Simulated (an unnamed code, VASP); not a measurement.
One calculation of Si, two programs

File INCAR:

```
PREC = Accurate
ENCUT = 520
EDIFF = 1E-6
ISMEAR = 0
SIGMA = 0.03
LREAL = False
LASPH = True
NELM = 80
ALGO = Normal
ISIF = 2
LWAVE = False
LCHARG = False
GGA = CA
NBANDS = 16
```

KPOINTS

```
Automatic mesh
0
Gamma
  10 10 10
```

Contents of POSCAR:

```
Si
1.0
   -3.2025289441      3.3337276793      1.9989901956
    3.1225720013     -3.3536545835      1.8951445044
    3.2404085323      3.3915341716     -2.0334616568
Si
4
Direct
    0.2361805886      0.1341245021      0.3235508066
    0.8315995797      0.8089761753      0.6818242419
    0.1929315262      0.9068452257      0.0035770819
    0.7392883056      0.1500540969     -0.0089521304
```

Input for the unnamed code:

```yaml
crystal:
  lattice:
    - [-3.2025289441, 3.3337276793, 1.9989901956]
    - [3.1225720013, -3.3536545835, 1.8951445044]
    - [3.2404085323, 3.3915341716, -2.0334616568]
  atoms:
    - { symbol: Si, position: [0.2361805886, 0.1341245021, 0.3235508066] }
    - { symbol: Si, position: [0.8315995797, 0.8089761753, 0.6818242419] }
    - { symbol: Si, position: [0.1929315262, 0.9068452257, 0.0035770819] }
    - { symbol: Si, position: [0.7392883056, 0.1500540969, -0.0089521304] }
basis:
  ecutwfc: 420
kpoints:
  mp_grid: { grid: [10, 10, 10] }
hamiltonian:
  xc: lda
scf:
  occupations: { method: gaussian, width: 0.03 }
output:
  forces: true
  stress: true
  eigenvalues: true
  write_density: true
  write_potential: true
  elf: true
  volumetric_format: npy
```

Change from the starting cell: all atoms moved at random (sigma 0.3 Å a component), cell strained at random (sigma 0.03).

Alike in both runs: task single point; functional LDA; k mesh 10 × 10 × 10; occupations gaussian, width 0.03 eV; no spin polarisation.

|  | VASP | unnamed code |
| --- | --- | --- |
| version | VASP 6.6.1 | unnamed code |
| potentials or method | VASP PAW LDA potentials, release 64 (Si) | scalar-relativistic, plane waves, PAW |
| plane-wave cutoff (eV) | 520 | 420 |
| valence electrons in the cell | 16 | 16 |

The unnamed code gave:

- gap on the k mesh at the Fermi level (eV): none
- pressure (GPa): 28.4
- traceless stress, the component that is largest in VASP (GPa): 36.90
- rms of the force components (eV/Å): 9.422

Question: Which values does VASP return?

Answer: gap on the k mesh at the Fermi level (eV): none; pressure (GPa): 28.3; traceless stress, the component that is largest in VASP (GPa): 36.65; rms of the force components (eV/Å): 9.368.

LDA's correlation is that of Perdew and Zunger in VASP and of Perdew and Wang (1992) in the unnamed code. Atom by atom the forces differ by 0.058 eV/Å (rms over components). A gap of «none» marks a metal or a gap that the smearing closes. Both programs put the cell under a high pressure, so it lies far from rest at this level.

Time and hardware:

- unnamed code: 212 s of wall time on 1 thread of an AMD EPYC (Zen 3), started by `dft run input.yaml --threads 1 --pin off --max-ram 2560MiB --backend cpu --events-out ev --progress --plain --runs-dir out`.

Each time is that of a single run on a host shared with other jobs, which can slow it. A time includes anything else that the run computed. The unnamed code was a development build.
